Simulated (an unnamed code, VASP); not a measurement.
## HgSe in VASP and in the unnamed code

```
Hg Se
1.0
     0.00000    3.09267    3.09267
     3.09267    0.00000    3.09267
     3.09267    3.09267    0.00000
Hg Se
1 1
Direct
  0.00000 0.00000 0.00000
  0.25000 0.25000 0.25000
```

Alike in both runs: task single point; functional HSE06; k mesh 6 × 6 × 6; occupations fermi-dirac, width 0.02 eV; no spin polarisation.

```csv
,VASP,unnamed code
version,VASP 6.6.1,unnamed code
potentials or method,"VASP PAW PBE potentials, release 64 (Hg, Se)","plane waves, PAW"
plane-wave cutoff (eV),400,420
valence electrons in the cell,18,36
```

```tsv
	VASP	unnamed code	unnamed code less VASP
pressure (GPa)	0.0	-0.1	-0.11
```

The functional is the same, so the differences come from potentials, cutoffs and numerics. VASP's potentials hold 18 valence electrons a cell and the unnamed code's 36, so a difference there can come from the potentials and not from the codes. The unnamed code's warnings: filled band counts differ across k points, stress exchange threshold loose, stress scf threshold loose.

Neither program's run includes spin-orbit coupling.

How long it took:

- unnamed code: 81 s of wall time on 2 threads of an Arm Neoverse V1, started by `dft run input.yaml --threads 2 --pin off --max-ram 2211MiB --backend cpu --events-out ev --progress --plain --runs-dir out`.

Each run was timed once on a shared host, so it is rough. A time includes anything else that the run computed. The unnamed code was a development build.
